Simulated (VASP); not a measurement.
Write the native input for VASP 6.6.1 that does the following.

```
Task                   : single point
Functional             : PBE
Potentials or basis    : VASP PAW PBE potentials, release 64 (Cd, Te, Se)
Cutoff                 : 500 eV
k mesh                 : 6 × 6 × 6
Occupations            : gaussian, width 0.1 eV
Spin                   : no spin polarisation
Dipole correction      : no
Further INCAR settings : ALGO = Normal; EDIFF = 1e-06; NBANDS = 56
```

The structure of Cd5Te3Se2 lies in POSCAR:

```
Cd5Te3Se2
1.0
   -2.2821092000      2.2821092000     16.0888743000
    2.2821092000     -2.2821092000     16.0888743000
    2.2821092000      2.2821092000    -16.0888743000
Cd Te Se
5 3 2
Direct
    0.8943750000      0.8943750000      0.0000000000
    0.5000000000      0.5000000000      0.0000000000
    0.1056250000      0.1056250000      0.0000000000
    0.6973460000      0.6973460000      0.0000000000
    0.3026540000      0.3026540000      0.0000000000
    0.5528620000      0.0528620000      0.5000000000
    0.7500000000      0.2500000000      0.5000000000
    0.9471380000      0.4471380000      0.5000000000
    0.1514560000      0.6514560000      0.5000000000
    0.3485440000      0.8485440000      0.5000000000
```

These files were run (other wordings do the same):

INCAR

```
SYSTEM = Cd5Te3Se2
PREC     = Accurate       ! precision mode
ENCUT    = 500            ! plane-wave cutoff, eV
EDIFF    = 1E-6           ! SCF threshold, eV
ISMEAR   = 0              ! smearing method
SIGMA    = 0.1            ! smearing width, eV
LREAL    = .False.        ! projectors in reciprocal space
LASPH    = .True.         ! aspherical terms in the spheres
NELM     = 120            ! most SCF steps
ALGO     = Normal         ! electronic algorithm
ISIF     = 2              ! what is computed and relaxed
LWAVE    = .False.        ! write WAVECAR
LCHARG   = .False.        ! write CHGCAR
GGA      = PE             ! functional
NBANDS   = 56             ! bands
GGA_COMPAT= .False.
```

KPOINTS

```
regular mesh
0
Gamma
  6 6 6
  0 0 0
```

Potentials or basis: VASP PAW PBE potentials, release 64 (Cd, Te, Se).

Run with:

```console
$ cat potpaw_PBE.64/Cd/POTCAR potpaw_PBE.64/Te/POTCAR potpaw_PBE.64/Se/POTCAR > POTCAR
$ mpirun -np 1 vasp_std > vasp.out
```

It gave:

```yaml
Pressure: 0.2 GPa
Largest_force: 0.008 eV/Å
Band_gap_on_the_k_mesh: 0.42 eV
```

Caveat: semilocal functionals underestimate gaps, and a narrow one can read as zero; spin-orbit coupling is left out, which moves the levels of the heavy elements.

It took 94 min on 1 thread of AMD EPYC 9R45 96-Core Processor (Zen 5), on a shared host, peak memory 2.6 GiB.
